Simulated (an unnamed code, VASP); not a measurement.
# Two plane-wave programs on NaCl

The input INCAR:

```
SYSTEM = NaCl
PREC = Accurate ; ENCUT = 500
EDIFF = 1E-6 ; ISMEAR = 0
SIGMA = 0.02 ; LREAL = .False.
LASPH = .True. ; NELM = 120
ALGO = Normal ; ISIF = 2
LWAVE = .False. ; LCHARG = .False.
GGA = PE ; NBANDS = 14
GGA_COMPAT = .False.
```

File KPOINTS:

```
regular mesh
0
Gamma
  8 8 8
  0 0 0
```

Contents of POSCAR:

```
NaCl
1.0
    0.0000000000      2.8510411857      2.8510411857
    2.8510411857      0.0000000000      2.8510411857
    2.8510411857      2.8510411857      0.0000000000
Na Cl
1 1
Direct
    0.0000000000      0.0000000000      0.0000000000
    0.5000000000      0.5000000000      0.5000000000
```

Input for the unnamed code:

```yaml
crystal:
  lattice:
    - [0.0, 2.8510411857, 2.8510411857]
    - [2.8510411857, 0.0, 2.8510411857]
    - [2.8510411857, 2.8510411857, 0.0]
  atoms:
    - { symbol: Na, position: [0.0, 0.0, 0.0] }
    - { symbol: Cl, position: [0.5, 0.5, 0.5] }
basis:
  ecutwfc: 420
kpoints:
  mp_grid: { grid: [8, 8, 8] }
  band_path: { path: [VBM, CBM], npoints: 2 }
hamiltonian:
  xc: pbe
scf:
  occupations: { method: gaussian, width: 0.02 }
output:
  forces: true
  stress: true
  eigenvalues: true
checkpoint:
  read: start.run
  write: ck
  compress: false
  write_wavefunctions: false
  write_every: 100000
```

Alike in both runs: task single point; functional PBE; k mesh 8 × 8 × 8; occupations gaussian, width 0.02 eV; no spin polarisation.

```csv
,VASP,unnamed code
version,VASP 6.6.1,unnamed code
potentials or method,"VASP PAW PBE potentials, release 64 (Na_pv, Cl), cutoff 500 eV","scalar-relativistic, plane waves, PAW"
valence electrons in the cell,14,16
```

```csv
,VASP,unnamed code,unnamed code less VASP
gap on the k mesh at the Fermi level (eV),4.98,4.98,+0.001
least direct gap on the mesh (eV),4.98,4.98,+0.001
pressure (GPa),-0.1,-0.1,+0.05
```

VASP's potentials hold 14 valence electrons a cell and the unnamed code's 16, so a difference there can come from the potentials and not from the codes.

Time and hardware:

- unnamed code: 2 s of wall time on 1 thread (processor not recorded), started by `dft run input.yaml --threads 1 --pin off --max-ram 1331MiB --backend cpu --events-out ev --progress --plain --runs-dir out`.

Each run was timed once on a host shared with other jobs, which can slow it. A run may also have computed things that aren't shown. The unnamed code was a development build.
